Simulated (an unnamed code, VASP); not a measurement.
BRu4: VASP beside the unnamed code

```
B Ru
1.0
     4.07600    0.00000    0.00000
    -2.03800    3.52992    0.00000
     0.00000    0.00000    6.10406
B Ru
1 4
Direct
  0.00000 0.00000 0.00000
  0.00000 0.00000 0.68702
  0.00000 0.00000 0.31298
  0.33333 0.66667 0.00000
  0.66667 0.33333 0.00000
```

Alike in both runs: functional PBE; k mesh 12 × 12 × 6; occupations gaussian, width 0.1 eV; no spin polarisation.

The unnamed code relaxed the structure, and its values are those at the end. VASP's run is a single point on that final structure, the one shown.

|  | VASP | unnamed code |
| --- | --- | --- |
| version | VASP 6.6.1 | unnamed code |
| potentials or method | VASP PAW PBE potentials, release 64 (B, Ru_pv) | scalar-relativistic, plane waves, PAW |
| plane-wave cutoff (eV) | 520 | 420 |
| valence electrons in the cell | 59 | 67 |

```tsv
	VASP	unnamed code	unnamed code less VASP
gap on the k mesh at the Fermi level (eV)	none	none	-
pressure (GPa)	0.1	0.0	-0.13
rms of the force components (eV/Å)	0.016	0.002	-0.0137
```

A gap of «none» marks a metal or a gap that the smearing closes. VASP's potentials hold 59 valence electrons a cell and the unnamed code's 67, so a difference there can come from the potentials and not from the codes.

Time and hardware:

- unnamed code: 35 s of wall time on 1 thread of an Intel Xeon at 2.7 GHz, started by `dft run input.yaml --threads 1 --pin off --max-ram 2560MiB --backend cpu --events-out ev --progress --plain --runs-dir out`.

Each time is that of a single run on a shared host, so it is rough. The unnamed code's time covers its whole relaxation, of 3 steps. The unnamed code was a development build.
